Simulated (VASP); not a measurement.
Wanted: the native input for a VASP 6.6.1 run.

```yaml
Task: single point
Functional: LDA
Potentials_or_basis: VASP PAW LDA potentials, release 64 (Te, Rh_pv)
Cutoff: 500 eV
k_mesh: 7 × 7 × 4
Occupations: gaussian, width 0.1 eV
Spin: no spin polarisation
Dipole_correction: no
Further_INCAR_settings: ALGO = Normal; EDIFF = 1e-06; NBANDS = 29
```

The structure of TeRh lies in POSCAR:

```
TeRh
1.0
    3.9900000000      0.0000000000      0.0000000000
   -1.9950000000      3.4554413611      0.0000000000
    0.0000000000      0.0000000000      5.6600000000
Te Rh
2 2
Direct
    0.3333333333      0.6666666667      0.2500000000
    0.6666666667      0.3333333333      0.7500000000
    0.0000000000      0.0000000000      0.0000000000
    0.0000000000      0.0000000000      0.5000000000
```

The input as run:

INCAR

```
PREC     = Accurate       # precision mode
ENCUT    = 500            # plane-wave cutoff, eV
EDIFF    = 1E-6           # SCF threshold, eV
ISMEAR   = 0              # smearing method
SIGMA    = 0.1            # smearing width, eV
LREAL    = False          # projectors in reciprocal space
LASPH    = True           # aspherical terms in the spheres
NELM     = 120            # most SCF steps
ALGO     = Normal         # electronic algorithm
ISIF     = 2              # what is computed and relaxed
LWAVE    = False          # write WAVECAR
LCHARG   = True           # write CHGCAR
LELF     = True           # ELF
LVHAR    = True         
NBANDS   = 29             # bands
GGA_COMPAT= False
```

KPOINTS

```
Automatic mesh
0
Gamma
  7 7 4
```

Potentials or basis: VASP PAW LDA potentials, release 64 (Te, Rh_pv).

Command:

```bash
$ cat potpaw_LDA.64/Te/POTCAR potpaw_LDA.64/Rh_pv/POTCAR > POTCAR
$ mpirun -np 1 vasp_std > vasp.out
```

Results of the run:

```yaml
Pressure: -3.0 GPa
Band_gap_on_the_k_mesh: zero (bands 21 and 22 overlap by 2.56 eV)
```

Caveat: the cell stands under tension; spin-orbit coupling is left out, which moves the levels of the heavy elements.

It took 33 s on 1 thread of Intel Xeon 8481C (shared host), peak memory 0.18 GiB.
